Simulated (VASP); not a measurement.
# As in VASP: single point with LDA

Aim: the single point of As with LDA.

Program: VASP 6.6.1. These are calculated values, not measurements. Logs are shortened: lines on timing, memory, paths and dates and some standing lists are left out, and cuts for length are marked.

### 1 The cell of the first run

The cell holds a sheet with vacuum, 2 atoms: a = 3.513 Å, b = 3.513 Å, c = 26.600 Å, α = 90.00°, β = 90.00°, γ = 120.00°.

### 2 Single point, LDA

Input file INCAR:

```
  PREC = Accurate
  ENCUT = 400
  EDIFF = 1E-6
  ISMEAR = 0
  SIGMA = 0.03
  LREAL = False
  LASPH = True
  NELM = 120
  ALGO = Normal
  ISIF = 2
  LWAVE = False
  LCHARG = False
  LDIPOL = True
  IDIPOL = 3
  DIPOL = 0.5 0.5 0.289
  NBANDS = 12
  GGA_COMPAT = False
  NELMDL = -8
```

Input file KPOINTS:

```
regular mesh
0
Gamma
  12 12 1
```

Input file POSCAR:

```
As
1.0
    3.5128968842      0.0000000000      0.0000000000
   -1.7564484421      3.0422579426      0.0000000000
    0.0000000000      0.0000000000     26.6000000028
As
2
Direct
    0.3333333333      0.6666666667      0.2634995704
    0.6666666667      0.3333333333      0.3154477979
```

Potentials or basis: VASP PAW LDA potentials, release 64 (As).

Command:

```console
> cat potpaw_LDA.64/As/POTCAR > POTCAR
> mpirun -np 1 vasp_std > vasp.out
```

OUTCAR:

```text
PREC = Accurate
   ENCUT = 400
   EDIFF = 1E-6
   ISMEAR = 0
   LREAL = False
   LASPH = True
   NELM = 120
   ISIF = 2
   NELMDL = -8

 ion  position               nearest neighbor table
   1  0.333  0.667  0.263-   2 2.45   2 2.45   2 2.45
   2  0.667  0.333  0.315-   1 2.45   1 2.45   1 2.45

  LATTYP: Found a hexagonal cell.
 ALAT       =     3.5128968842
 C/A-ratio  =     7.5720981514

  Lattice vectors:

 A1 = (   3.5128968842,   0.0000000000,   0.0000000000)
 A2 = (  -1.7564484421,   3.0422579426,   0.0000000000)
 A3 = (   0.0000000000,   0.0000000000,  26.6000000028)

Analysis of symmetry for initial positions (statically):
=====================================================================
 Subroutine PRICEL returns:
 Original cell was already a primitive cell.

 Routine SETGRP: Setting up the symmetry group for a
 hexagonal supercell.

 Subroutine GETGRP returns: Found 12 space group operations
 (whereof  6 operations were pure point group operations)
 out of a pool of 24 trial point group operations.

The static configuration has the point symmetry C_3v.
 The point group associated with its full space group is D_3d.

Analysis of symmetry for dynamics (positions and initial velocities):
=====================================================================
 Subroutine PRICEL returns:
 Original cell was already a primitive cell.

 Routine SETGRP: Setting up the symmetry group for a
 hexagonal supercell.

 Subroutine GETGRP returns: Found 12 space group operations
 (whereof  6 operations were pure point group operations)
 out of a pool of 24 trial point group operations.

The dynamic configuration has the point symmetry C_3v.
 The point group associated with its full space group is D_3d.

 Subroutine INISYM returns: Found 12 space group operations
 (whereof  6 operations are pure point group operations),
 and found     1 'primitive' translations

----------------------------------------------------------------------------------------

                                     Primitive cell

  volume of cell :     284.2779

  direct lattice vectors                    reciprocal lattice vectors
     3.512896884  0.000000000  0.000000000     0.284665344  0.164351613  0.000000000
    -1.756448442  3.042257943  0.000000000     0.000000000  0.328703226  0.000000000
     0.000000000  0.000000000 26.600000003     0.000000000  0.000000000  0.037593985

  length of vectors
     3.512896884  3.512896884 26.600000003     0.328703226  0.328703226  0.037593985

  position of ions in fractional coordinates (direct lattice)
     0.333333333  0.666666667  0.263499570
     0.666666667  0.333333333  0.315447798

  ion indices of the primitive-cell ions
   primitive index   ion index
                 1           1
                 2           2

----------------------------------------------------------------------------------------

 KPOINTS: regular mesh

Automatic generation of k-mesh.
 Grid dimensions read from file:
 generate k-points for:   12   12    1

 Generating k-lattice:

  Cartesian coordinates                     Fractional coordinates (reciprocal lattice)
     0.023722112  0.013695968  0.000000000     0.083333333  0.000000000  0.000000000
     0.000000000  0.027391935  0.000000000     0.000000000  0.083333333  0.000000000
     0.000000000  0.000000000  0.037593985     0.000000000  0.000000000  1.000000000

  Length of vectors
     0.027391935  0.027391935  0.037593985

  Shift w.r.t. Gamma in fractional coordinates (k-lattice)
     0.000000000  0.000000000  0.000000000

 Subroutine IBZKPT returns following result:
 ===========================================

 Found     19 irreducible k-points:

 Following reciprocal coordinates:
            Coordinates               Weight
  0.000000  0.000000  0.000000      1.000000
  0.083333  0.000000  0.000000      6.000000
  0.166667  0.000000  0.000000      6.000000
  0.250000  0.000000  0.000000      6.000000
  0.333333  0.000000  0.000000      6.000000
  0.416667  0.000000  0.000000      6.000000
[... 11 lines left out ...]
  0.333333  0.250000  0.000000     12.000000
  0.333333  0.333333  0.000000      2.000000
   k-points           NKPTS =     19   k-points in BZ     NKDIM =     19   number of bands    NBANDS=     12
   number of dos      NEDOS =    301   number of ions     NIONS =      2
   total plane-waves  NPLWV = 103680
   dimension x,y,z NGX =    24 NGY =   24 NGZ =  180
   dimension x,y,z NGXF=    48 NGYF=   48 NGZF=  360
   ions per type =               2
   NGX,Y,Z   is equivalent  to a cutoff of  11.36, 11.36, 11.25 a.u.
   NGXF,Y,Z  is equivalent  to a cutoff of  22.72, 22.72, 22.50 a.u.
 SYSTEM =  unknown system
   PREC   = accura    normal or accurate (medium, high low for compatibility)
   ISTART =      0    job   : 0-new  1-cont  2-samecut
   ICHARG =      2    charge: 1-file 2-atom 10-const
   ISPIN  =      1    spin polarized calculation?
   LNONCOLLINEAR =      F non collinear calculations
   LSORBIT =      F    spin-orbit coupling
   LASPH  =      T    aspherical Exc in radial PAW
   ENCUT  =  400.0 eV  29.40 Ry    5.42 a.u.   5.73  5.73 43.38*2*pi/ulx,y,z
   NELM   =    120;   NELMIN=  2; NELMDL= -8     # of ELM steps
   EDIFF  = 0.1E-05   stopping-criterion for ELM
   LREAL  =      F    real-space projection
[... 7 lines left out ...]
   TEBEG  =    0.0;   TEEND  =   0.0 temperature during run
   PSTRESS=    0.0 pullay stress
   NELECT =      10.0000    total number of electrons
   NUPDOWN=      -1.0000    fix difference up-down
   EMIN   =  10.00;   EMAX   =-10.00  energy-range for DOS
   EFERMI =   0.00;   METHOD = LEGACY
   ISMEAR =     0;   SIGMA  =   0.03  broadening in eV -4-tet -1-fermi 0-gaus
   EFERMI_NEDOS =   21; number of points for ismear=-14 and -15
   IALGO  =     38    algorithm
   IMIX   =      4    mixing-type and parameters
     AMIX     =   0.40;   BMIX     =  1.00
     AMIX_MAG =   1.60;   BMIX_MAG =  1.00
  volume/ion in A,a.u.               =     142.14       959.20
  Fermi-wavevector in a.u.,A,eV,Ry     =   0.536406  1.013661  3.914827  0.287732
  Thomas-Fermi vector in A             =   1.561711
   LORBIT       =      0    0 simple, 1 ext, 2 COOP (PROOUT), +10 PAW based schemes
   GGA     = CA    functional components
   LHFCALC =     F    Hartree Fock is set to
   AEXX    =    0.0000 exact exchange contribution
   IVDW    =     0    specifies the selected vdW correction
   LEPSILON=     F    determine dielectric tensor
   LRPA    =     F    only Hartree local field effects (RPA)
 non-spin polarized calculation
 Gauss-broadening in eV      SIGMA  =   0.03
  energy-cutoff  :      400.00
  volume of cell :      284.28
 maximum number of plane-waves:      5188
 NGX is ok and might be reduce to    24

 dipolmoment           0.000000      0.000000     -0.000005 electrons x Angstroem

 number of electron      10.0000003 magnetization

 dipolmoment           0.000000      0.000000      0.000001 electrons x Angstroem

 Free energy of the ion-electron system (eV)
  ---------------------------------------------------
  ext. energy  EPLUGINS =         0.00000000
  ---------------------------------------------------
  free energy    TOTEN  =       -10.46054639 eV

  energy without entropy =      -10.46054639  energy(sigma->0) =      -10.46054639

 E-fermi :  -3.7949     XC(G=0):  -2.0591

 val. band max:       -3.9720681262   @ k =   0.0000   0.0000   0.0000
 cond. band min:      -2.5406797645   @ k =   0.3333   0.0000   0.0000
 fundamental gap:      1.4313883617
 Fermi energy:        -3.7948957891

 k-point     1 :       0.0000    0.0000    0.0000
  band No.  band energies     occupation
      1     -18.0607      2.00000
      2     -11.3747      2.00000
      3      -4.8030      2.00000
      4      -3.9721      2.00000
      5      -3.9721      2.00000
      6      -1.8575      0.00000
      7      -0.3822      0.00000
      8      -0.3822      0.00000
      9       0.9058      0.00000
     10       1.2583      0.00000
     11       1.6751      0.00000
     12       1.9472      0.00000

 k-point     2 :       0.0833    0.0000    0.0000
  band No.  band energies     occupation
      1     -17.9614      2.00000
      2     -11.3454      2.00000
      3      -4.9475      2.00000
      4      -4.7450      2.00000
      5      -4.2029      2.00000
      6      -1.2534      0.00000
      7      -0.4723      0.00000
      8      -0.1474      0.00000
      9       1.0577      0.00000
     10       1.3710      0.00000
     11       1.7865      0.00000
     12       2.0632      0.00000

 k-point     3 :       0.1667    0.0000    0.0000
  band No.  band energies     occupation
      1     -17.6661      2.00000
      2     -11.3070      2.00000
      3      -6.4117      2.00000
      4      -4.7080      2.00000
      5      -4.6056      2.00000
      6      -1.7289      0.00000
      7       0.2787      0.00000
      8       0.3018      0.00000
      9       1.4128      0.00000
     10       1.7296      0.00000
     11       2.1188      0.00000
     12       2.3996      0.00000
[... 211 lines left out ...]
 k-point    18 :       0.3333    0.2500    0.0000
  band No.  band energies     occupation
      1     -14.8856      2.00000
      2     -13.5639      2.00000
      3      -8.5345      2.00000
      4      -6.6803      2.00000
      5      -5.6863      2.00000
      6      -1.9647      0.00000
      7       0.0573      0.00000
      8       0.7745      0.00000
      9       3.7737      0.00000
     10       4.3431      0.00000
     11       4.7596      0.00000
     12       5.3240      0.00000

 k-point    19 :       0.3333    0.3333    0.0000
  band No.  band energies     occupation
      1     -14.2036      2.00000
      2     -14.2036      2.00000
      3      -8.7978      2.00000
      4      -6.1533      2.00000
      5      -6.1533      2.00000
      6      -2.2458      0.00000
      7       0.5995      0.00000
      8       0.5995      0.00000
      9       4.0022      0.00000
     10       5.1117      0.00000
     11       5.1117      0.00000
     12       5.8836      0.00000

------------------------ aborting loop because EDIFF is reached ----------------------------------------

 vacuum level on the upper side and lower side of the slab       (xc-potential included)        -0.007        -0.007

  FORCE on cell =-STRESS in cart. coord.  units (eV):
  Direction    XX          YY          ZZ          XY          YZ          ZX
  --------------------------------------------------------------------------------------
  -------------------------------------------------------------------------------------
  Total        0.1231578      0.1231578      0.1736843      0.0000000      0.0000000      0.0000000
  in kB        0.6941118      0.6941118      0.9788770      0.0000000      0.0000000      0.0000000
  external PRESSURE =       0.7890335 kB  Pullay stress =       0.0000000 kB

 VOLUME and BASIS-vectors are now :
 -----------------------------------------------------------------------------
  energy-cutoff  :      400.00
  volume of cell :      284.28
      direct lattice vectors                 reciprocal lattice vectors
     3.512896884  0.000000000  0.000000000     0.284665344  0.164351613  0.000000000
    -1.756448442  3.042257943  0.000000000     0.000000000  0.328703226  0.000000000
     0.000000000  0.000000000 26.600000003     0.000000000  0.000000000  0.037593985

 POSITION                                       TOTAL-FORCE (eV/Angst)
 -----------------------------------------------------------------------------------
     -0.00000      2.02817      7.00909        -0.000000      0.000000     -0.130993
      1.75645      1.01409      8.39091         0.000000     -0.000000      0.130993
 -----------------------------------------------------------------------------------
    total drift:                               -0.000000     -0.000000      0.000015

  FREE ENERGIE OF THE ION-ELECTRON SYSTEM (eV)
  ---------------------------------------------------
  free  energy   TOTEN  =       -10.4605463913 eV

  energy  without entropy=      -10.4605463913  energy(sigma->0) =      -10.46054639

 vacuum level on the upper side and lower side of the slab         1.517         1.517
```

It took 73 s on 1 thread of AMD EPYC (Zen 3), shared host; peak memory 0.21 GiB.

Results:

```
Free energy            : -10.4605 eV
Largest force          : 0.131 eV/Å
Band gap on the k mesh : 1.43 eV (least direct gap 2.11 eV)
```

Forces in eV/Å, atoms in the order of the input:
```
As   0.000  0.000 -0.131
As   0.000  0.000  0.131
```

Levels at points of the mesh, in eV from the valence-band top:
| k point | band 3 | band 4 | band 5 | band 6 | band 7 | band 8 |
| --- | --- | --- | --- | --- | --- | --- |
| (0.00, 0.00, 0.00) | -0.83 | 0.00 | 0.00 | 2.11 | 3.59 | 3.59 |
| (0.50, 0.00, 0.00) | -3.68 | -2.05 | -1.80 | 1.84 | 2.97 | 4.61 |
